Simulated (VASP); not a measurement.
Write the native input for VASP 6.6.1 that does the following.

```yaml
Task: relaxation of the atoms
Functional: PBE
Potentials_or_basis: VASP PAW PBE potentials, release 64 (Se, Zn)
Cutoff: 520 eV
k_mesh: 2 × 2 × 2, shifted
Occupations: gaussian, width 0.01 eV
Spin: no spin polarisation
Dipole_correction: no
Further_INCAR_settings: LREAL = Auto; ALGO = Normal; EDIFF = 1e-06; IBRION = 2; EDIFFG = -0.025; NSW = 65
```

The structure of Zn15Se17 (a cell with a defect) lies in POSCAR:

```
Zn15Se17
1.0
    5.7317611761      5.7317611761     -5.7317611761
   -5.7317611761      5.7317611761      5.7317611761
    5.7317611761     -5.7317611761      5.7317611761
Se Zn
17 15
Direct
    0.4989627100      0.4968549693      0.0074017135
    0.5030591599      0.7501292308      1.0039592151
    0.2500000000      0.7500000000      0.2500000000
    0.0000000000      0.7500000000      0.5000000000
    0.5000000000      1.0000000000      0.7500000000
    0.7500000000      0.7500000000      0.7500000000
    0.2500000000      1.0000000000      1.0000000000
    0.0000000000      0.0000000000      0.2500000000
    0.5000000000      0.2500000000      0.5000000000
    0.7500000000      0.0000000000      0.5000000000
    0.2363238978      0.2456740700      0.7473317095
    0.0000000000      0.2500000000      0.0000000000
    0.4976448425      0.4996449219      0.2455827774
    0.7500000000      0.2500000000      0.2500000000
    0.2500000000      0.5000000000      0.5000000000
    0.0000000000      0.5000000000      0.7500000000
    0.7535800664      0.5131795074      0.0028212223
    0.2500000000      0.5000000000      0.2500000000
    0.0000000000      0.5000000000      0.5000000000
    0.5000000000      0.7500000000      0.7500000000
    0.7500000000      0.5000000000      0.7500000000
    0.2500000000      0.7500000000      0.0000000000
    0.0000000000      0.7500000000      0.2500000000
    0.5000000000      0.0000000000      0.5000000000
    0.7500000000      0.7500000000      0.5000000000
    0.2500000000      0.0000000000      0.7500000000
    0.0000000000      0.0000000000      0.0000000000
    0.5000000000      0.2500000000      0.2500000000
    0.7500000000      0.0000000000      0.2500000000
    0.2500000000      0.2500000000      0.5000000000
    0.0000000000      0.2500000000      0.7500000000
    0.7500000000      0.2500000000      0.0000000000
```

These files were run (other wordings do the same):

INCAR

```
ALGO = Normal ; EDIFF = 1E-6
EDIFFG = -0.025 ; ENCUT = 520
GGA = PE ; IBRION = 2
ISIF = 2 ; ISMEAR = 0
LASPH = T ; LCHARG = F
LREAL = Auto ; LUSENCCL = F
LWAVE = F ; NELM = 100
NSW = 65 ; PREC = Accurate
SIGMA = 0.01
```

KPOINTS

```
Automatic mesh
0
Gamma
  2 2 2
  0.5 0.5 0.5
```

Potentials or basis: VASP PAW PBE potentials, release 64 (Se, Zn).

Command:

```console
$ cat potpaw_PBE.64/Se/POTCAR potpaw_PBE.64/Zn/POTCAR > POTCAR
$ mpirun -np 1 vasp_std > vasp.out
```

Results of the run:

```json
{"Energy gained by relaxing": "69.5 meV/atom", "Ionic steps": "24", "Pressure after relaxing": "1.3 GPa", "Largest force after relaxing": "0.015 eV/Å", "Band gap on the k mesh": "1.35 eV"}
```

It took 38 min on 1 × NVIDIA H100 80GB with 1 thread of AMD EPYC 7R13 Processor (Zen 3), with other jobs on the host, peak memory 1.9 GiB.
